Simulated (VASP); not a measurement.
# WSe2 in VASP: single point with PBEsol+D3(BJ)

Aim: the single point of WSe2 with PBEsol+D3(BJ).

All numbers are computed with VASP 6.6.1; they aren't measurements. Logs are shortened: lines on timing, memory, paths and dates and some standing lists are left out, and cuts for length are marked.

## (1) The cell of the first run

The cell holds a slab with vacuum, 3 atoms: a = 3.181 Å, b = 3.181 Å, c = 24.760 Å, α = 90.00°, β = 90.00°, γ = 120.00°.

## (2) Single point, PBEsol+D3(BJ)

File INCAR:

```
SYSTEM = WSe2
PREC = Accurate ; ENCUT = 400
EDIFF = 1E-6 ; ISMEAR = 0
SIGMA = 0.04 ; LREAL = .FALSE.
LASPH = .TRUE. ; NELM = 120
ALGO = Normal ; ISIF = 2
LWAVE = .FALSE. ; LCHARG = .FALSE.
LDIPOL = .TRUE. ; IDIPOL = 3
DIPOL = 0.5 0.5 0.377 ; GGA = PS
IVDW = 12 ; NBANDS = 20
GGA_COMPAT = .FALSE. ; NELMDL = -8
```

File KPOINTS:

```
Automatic mesh
0
G
  12 12 1
  0 0 0
```

File POSCAR:

```
WSe2
1.0
    3.1813364734      0.0000000000      0.0000000000
   -1.5906682367      2.7551182039      0.0000000000
    0.0000000000      0.0000000000     24.7600000000
Se W
2 1
Direct
    0.6666666667      0.3333333333      0.3084593066
    0.6666666667      0.3333333333      0.4458791384
    0.3333333333      0.6666666667      0.3772769911
```

Potentials or basis: VASP PAW PBE potentials, release 64 (Se, W_sv).

Command:

```
$ cat potpaw_PBE.64/Se/POTCAR potpaw_PBE.64/W_sv/POTCAR > POTCAR
$ mpirun -np 1 vasp_std > vasp.out
```

OUTCAR:

```text
SYSTEM = WSe2
   PREC = Accurate
   ENCUT = 400
   EDIFF = 1E-6
   ISMEAR = 0
   LREAL = .FALSE.
   LASPH = .TRUE.
   NELM = 120
   ISIF = 2
   GGA = PS
   IVDW = 12
   NELMDL = -8
 IVDW          = 12

 ion  position               nearest neighbor table
   1  0.667  0.333  0.308-   3 2.51   3 2.51   3 2.51
   2  0.667  0.333  0.446-   3 2.50   3 2.50   3 2.50
   3  0.333  0.667  0.377-   2 2.50   2 2.50   2 2.50   1 2.51   1 2.51   1 2.51

  LATTYP: Found a hexagonal cell.
 ALAT       =     3.1813364734
 C/A-ratio  =     7.7828925695

  Lattice vectors:

 A1 = (   3.1813364734,   0.0000000000,   0.0000000000)
 A2 = (  -1.5906682367,   2.7551182039,   0.0000000000)
 A3 = (   0.0000000000,   0.0000000000,  24.7600000000)

Analysis of symmetry for initial positions (statically):
=====================================================================
 Subroutine PRICEL returns:
 Original cell was already a primitive cell.

 Routine SETGRP: Setting up the symmetry group for a
 hexagonal supercell.

 Subroutine GETGRP returns: Found  6 space group operations
 (whereof  6 operations were pure point group operations)
 out of a pool of 24 trial point group operations.

The static configuration has the point symmetry C_3v.

Analysis of symmetry for dynamics (positions and initial velocities):
=====================================================================
 Subroutine PRICEL returns:
 Original cell was already a primitive cell.

 Routine SETGRP: Setting up the symmetry group for a
 hexagonal supercell.

 Subroutine GETGRP returns: Found  6 space group operations
 (whereof  6 operations were pure point group operations)
 out of a pool of 24 trial point group operations.

The dynamic configuration has the point symmetry C_3v.

 Subroutine INISYM returns: Found  6 space group operations
 (whereof  6 operations are pure point group operations),
 and found     1 'primitive' translations

----------------------------------------------------------------------------------------

                                     Primitive cell

  volume of cell :     217.0204

  direct lattice vectors                    reciprocal lattice vectors
     3.181336473  0.000000000  0.000000000     0.314333302  0.181480417  0.000000000
    -1.590668237  2.755118204  0.000000000     0.000000000  0.362960834  0.000000000
     0.000000000  0.000000000 24.760000000     0.000000000  0.000000000  0.040387722

[... 83 lines left out ...]
   IBRION =     -1    ionic relax: 0-MD 1-quasi-New 2-CG
   NFREE  =      0    steps in history (QN), initial steepest desc. (CG)
   ISIF   =      2    stress and relaxation
   ISYM   =      2    0-nonsym 1-usesym 2-fastsym
   POTIM  = 0.5000    time-step for ionic-motion
   TEBEG  =    0.0;   TEEND  =   0.0 temperature during run
   PSTRESS=    0.0 pullay stress
   NELECT =      26.0000    total number of electrons
   NUPDOWN=      -1.0000    fix difference up-down
   EMIN   =  10.00;   EMAX   =-10.00  energy-range for DOS
   EFERMI =   0.00;   METHOD = LEGACY
   ISMEAR =     0;   SIGMA  =   0.04  broadening in eV -4-tet -1-fermi 0-gaus
   EFERMI_NEDOS =   21; number of points for ismear=-14 and -15
   IALGO  =     38    algorithm
   IMIX   =      4    mixing-type and parameters
     AMIX     =   0.40;   BMIX     =  1.00
     AMIX_MAG =   1.60;   BMIX_MAG =  1.00
  volume/ion in A,a.u.               =      72.34       488.18
  Fermi-wavevector in a.u.,A,eV,Ry     =   0.807048  1.525099  8.861825  0.651326
  Thomas-Fermi vector in A             =   1.915594
   LORBIT       =      0    0 simple, 1 ext, 2 COOP (PROOUT), +10 PAW based schemes
   GGA     = PS    functional components
   LHFCALC =     F    Hartree Fock is set to
   AEXX    =    0.0000 exact exchange contribution
   IVDW    =    12    specifies the selected vdW correction
   LEPSILON=     F    determine dielectric tensor
   LRPA    =     F    only Hartree local field effects (RPA)
 non-spin polarized calculation
 Gauss-broadening in eV      SIGMA  =   0.04
  energy-cutoff  :      400.00
  volume of cell :      217.02
 maximum number of plane-waves:      3973
 NGX is ok and might be reduce to    24
   NGX = 11   NGY = 11   NGZ = 81

 dipolmoment           0.000000      0.000000     -0.000000 electrons x Angstroem

 number of electron      26.0000000 magnetization

 dipolmoment           0.000000      0.000000      0.000240 electrons x Angstroem

 Free energy of the ion-electron system (eV)
  ---------------------------------------------------
  ext. energy  EPLUGINS =         0.00000000
  ---------------------------------------------------
  free energy    TOTEN  =       -23.15899944 eV

  energy without entropy =      -23.15899944  energy(sigma->0) =      -23.15899944

 E-fermi :  -1.7827     XC(G=0):  -3.3730

 val. band max:       -2.0064400643   @ k =   0.3333   0.3333   0.0000
 cond. band min:      -0.4549370158   @ k =   0.1667   0.1667   0.0000
 fundamental gap:      1.5515030485
 Fermi energy:        -1.7826870225

 k-point     1 :       0.0000    0.0000    0.0000
  band No.  band energies     occupation
      1     -75.8338      2.00000
      2     -40.1711      2.00000
      3     -39.9193      2.00000
      4     -39.9193      2.00000
      5     -17.1959      2.00000
      6     -15.9138      2.00000
[... 426 lines left out ...]
     19       4.8329      0.00000
     20       6.7281      0.00000

------------------------ aborting loop because EDIFF is reached ----------------------------------------

 vacuum level on the upper side and lower side of the slab       (xc-potential included)        -0.005        -0.009

 Edisp (eV)   -0.90722

 E8    (eV) :    -0.6326

  FORCE on cell =-STRESS in cart. coord.  units (eV):
  Direction    XX          YY          ZZ          XY          YZ          ZX
  --------------------------------------------------------------------------------------
  -------------------------------------------------------------------------------------
  Total       1.91169     1.91169     0.37683     0.00000     0.00000     0.00000
  in kB      14.11325    14.11325     2.78202     0.00000     0.00000     0.00000
  external pressure =       10.34 kB  Pullay stress =        0.00 kB

 VOLUME and BASIS-vectors are now :
 -----------------------------------------------------------------------------
  energy-cutoff  :      400.00
  volume of cell :      217.02
      direct lattice vectors                 reciprocal lattice vectors
     3.181336473  0.000000000  0.000000000     0.314333302  0.181480417  0.000000000
    -1.590668237  2.755118204  0.000000000     0.000000000  0.362960834  0.000000000
     0.000000000  0.000000000 24.760000000     0.000000000  0.000000000  0.040387722

 POSITION                                       TOTAL-FORCE (eV/Angst)
 -----------------------------------------------------------------------------------
      1.59067      0.91837      7.63745         0.000000      0.000000     -0.077822
      1.59067      0.91837     11.03997         0.000000     -0.000000      0.162552
     -0.00000      1.83675      9.34138        -0.000000     -0.000000     -0.084730
 -----------------------------------------------------------------------------------
    total drift:                                0.000000     -0.000000      0.000046

  FREE ENERGIE OF THE ION-ELECTRON SYSTEM (eV)
  ---------------------------------------------------
  free  energy   TOTEN  =       -24.0662146735 eV

  energy  without entropy=      -24.0662146735  energy(sigma->0) =      -24.06621467

 vacuum level on the upper side and lower side of the slab         3.037         3.033
```

stdout:

```text
POSCAR found type information on POSCAR SeW
 POSCAR found :  2 types and       3 ions
 scaLAPACK will be used
 -----------------------------------------------------------------------------
|                                                                             |
|                                                                             |
|     You enforced a specific xc type in the INCAR file but a different       |
|     I HOPE YOU KNOW WHAT YOU ARE DOING!                                     |
|                                                                             |
 -----------------------------------------------------------------------------

 LDA part: xc-table for (Slater+PW92), standard interpolation
 POSCAR, INCAR and KPOINTS ok, starting setup
 FFT: planning ... GRIDC
 FFT: planning ... GRID_SOFT
 FFT: planning ... GRID
 WAVECAR not read
 entering main loop
```

It took 4.4 min on 1 thread of AMD EPYC 7R13, shared host; peak memory 0.28 GiB.

What came out:

| Item | Value |
| --- | --- |
| Free energy | -24.0662 eV |
| Largest force | 0.163 eV/Å |
| Band gap on the k mesh | 1.55 eV (least direct gap 2.08 eV) |
| Dispersion energy per atom | -0.302 eV |

Forces on the atoms (eV/Å):
```
Se   0.000  0.000 -0.078
Se   0.000  0.000  0.163
W    0.000  0.000 -0.085
```

Levels at points of the mesh, in eV from the valence-band top:
```
           k point  band 11  band 12  band 13  band 14  band 15  band 16
(0.00, 0.00, 0.00)    -0.91    -0.91    -0.75     3.34     3.34     3.48
(0.50, 0.00, 0.00)    -2.43    -1.10    -0.59     2.93     2.96     3.81
```

Caveat: the PAW data sets were made with another functional, which shifts forces and pressure a little; spin-orbit coupling is left out, which moves the levels of the heavy elements.
